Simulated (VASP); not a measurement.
Write the native input for VASP 6.6.1 that does the following.

| Property | Result |
| --- | --- |
| Task | single point |
| Functional | PBE |
| Potentials or basis | VASP PAW PBE potentials, release 64 (Sn_d, As) |
| Cutoff | 520 eV |
| k mesh | 4 × 4 × 4 |
| Occupations | gaussian, width 0.1 eV |
| Spin | no spin polarisation |
| Dipole correction | no |
| Further INCAR settings | ALGO = Normal; EDIFF = 1e-07; NBANDS = 32 |

The structure of Sn3As lies in POSCAR:

```
Sn3As
1.0
    4.5456305900      0.0000000000      0.0000000000
    0.0000000000      4.5456305900      0.0000000000
    0.0000000000      0.0000000000      4.5456305900
Sn As
3 1
Direct
    0.5000000000      0.0000000000      0.5000000000
    0.0000000000      0.5000000000      0.5000000000
    0.5000000000      0.5000000000      0.0000000000
    0.0000000000      0.0000000000      0.0000000000
```

The cell was generated, and may not be a known phase.

One way to write it, as run:

INCAR

```
SYSTEM = Sn3As
  ALGO = Normal
  EDIFF = 1E-7
  ENCUT = 520
  GGA = PE
  ISIF = 2
  ISMEAR = 0
  LASPH = .TRUE.
  LCHARG = .FALSE.
  LREAL = .FALSE.
  LWAVE = .FALSE.
  NBANDS = 32
  NELM = 80
  PREC = Accurate
  SIGMA = 0.1
```

KPOINTS

```
k-points
0
G
  4 4 4
  0 0 0
```

Potentials or basis: VASP PAW PBE potentials, release 64 (Sn_d, As).

Command:

```console
$ cat potpaw_PBE.64/Sn_d/POTCAR potpaw_PBE.64/As/POTCAR > POTCAR
$ mpirun -np 1 vasp_std > vasp.out
```

It gave:

The pressure is 6.0 GPa. The band gap on the k mesh is zero (an odd number of electrons rules out a gap without spin polarisation).

Caveat: the cell stands under pressure; spin-orbit coupling is left out, which moves the levels of the heavy elements.

Run time: 48 s on 1 thread of Intel Xeon 8259CL, on a shared host, peak memory 0.21 GiB.
